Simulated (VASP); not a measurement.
Here is a VASP 6.6.1 calculation.

File INCAR:

```
SYSTEM = MnSi3
  ALGO = Normal
  EDIFF = 1E-6
  ENCUT = 500
  GGA = PE
  GGA_COMPAT = .FALSE.
  ISIF = 2
  ISMEAR = 0
  ISPIN = 2
  LASPH = .TRUE.
  LCHARG = .FALSE.
  LMAXMIX = 4
  LORBIT = 11
  LREAL = .FALSE.
  LWAVE = .FALSE.
  MAGMOM = 4 0 0 0
  NBANDS = 24
  NELM = 200
  PREC = Accurate
  SIGMA = 0.2
```

The input KPOINTS:

```
k-points
0
G
  5 5 5
  0 0 0
```

File POSCAR:

```
MnSi3
1.0
    3.7929510836      0.0000000000      0.0000000000
    0.0000000000      3.7929510836      0.0000000000
    0.0000000000      0.0000000000      3.7929510836
Mn Si
1 3
Direct
    0.0000000000      0.0000000000      0.0000000000
    0.5000000000      0.5000000000      0.0000000000
    0.5000000000      0.0000000000      0.5000000000
    0.0000000000      0.5000000000      0.5000000000
```

Potentials or basis: VASP PAW PBE potentials, release 64 (Mn_pv, Si).

Command:

```console
$ cat potpaw_PBE.64/Mn_pv/POTCAR potpaw_PBE.64/Si/POTCAR > POTCAR
$ mpirun -np 1 vasp_std > vasp.out
```

Problem. What does it give for the pressure?

Solution. -0.6 GPa.

Problem. What does it give for the site moments?

Solution. Mn +3.05; Si -0.00 μB.

Time and hardware: the PBE single point behind this (4 atoms in its input) took 45 s (wall time) on one MPI rank of Intel Xeon 8481C. The host was shared with other jobs, which can slow a run.
